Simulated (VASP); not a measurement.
Input of a VASP 6.6.1 run:

File INCAR:

```
SYSTEM = Ga2GeO5
PREC = Accurate
ENCUT = 600
EDIFF = 1E-7
ISMEAR = 0
SIGMA = 0.15
LREAL = .FALSE.
LASPH = .TRUE.
NELM = 120
ALGO = Normal
ISIF = 3
LWAVE = .FALSE.
LCHARG = .FALSE.
GGA = PE
IBRION = 2
NSW = 36
EDIFFG = -0.08
GGA_COMPAT = .FALSE.
NELMIN = 4
```

File KPOINTS:

```
regular mesh
0
G
  3 3 3
  0 0 0
```

File POSCAR:

```
Ga2GeO5
1.0
    0.0000000000      3.9713044800      3.9713044800
    3.9713044800      0.0000000000      3.9713044800
    3.9713044800      3.9713044800      0.0000000000
Ga Ge O
2 1 5
Direct
    0.5000000000      0.5000000000      0.5000000000
    0.7500000000      0.7500000000      0.7500000000
    0.2500000000      0.2500000000      0.2500000000
    0.8771891800      0.8771891800      0.8771891800
    0.8771891800      0.8771891800      0.3684324500
    0.8771891800      0.3684324500      0.8771891800
    0.3684324500      0.8771891800      0.8771891800
    0.0000000000      0.0000000000      0.0000000000
```

Potentials or basis: VASP PAW PBE potentials, release 64 (Ga_d, Ge_d, O).

Command:

```console
$ cat potpaw_PBE.64/Ga_d/POTCAR potpaw_PBE.64/Ge_d/POTCAR potpaw_PBE.64/O/POTCAR > POTCAR
$ mpirun -np 1 vasp_std > vasp.out
```

Q: Estimate the band gap on the k mesh.

A: Zero (bands 35 and 36 overlap by 0.23 eV).

Q: What does it give for the space group after relaxing (to 0.1 Å)?

A: F-43m (No. 216).

Q: Predict the relaxed cell.

A: a = 5.791 Å, b = 5.791 Å, c = 5.791 Å, α = 60.00°, β = 60.00°, γ = 60.00°.

Q: Predict the relaxed volume.

A: 17.17 Å³/atom.

Step by step:
```
step  energy change (eV)  largest force (eV/Å)  pressure (GPa)  volume (Å³)
   1              0.0000                1.2899            7.76       125.26
   2             -0.2475                0.9220           -1.20       139.52
   3             -0.3063                0.3941            1.07       134.67
   4             -0.3285                0.0525            0.01       137.35
```

Caveat: the k points lie up to 0.44 Å⁻¹ apart in the final cell; semilocal functionals underestimate gaps, and a narrow one can read as zero; the relaxation stopped at a loose force limit of 0.08 eV/Å, so its end isn't a converged minimum.

Run time: the PBE cell relaxation behind this (8 atoms in its input) needed 3.1 min (wall time) on one MPI rank of Intel Xeon 8481C. The host was shared, so the time is rough.
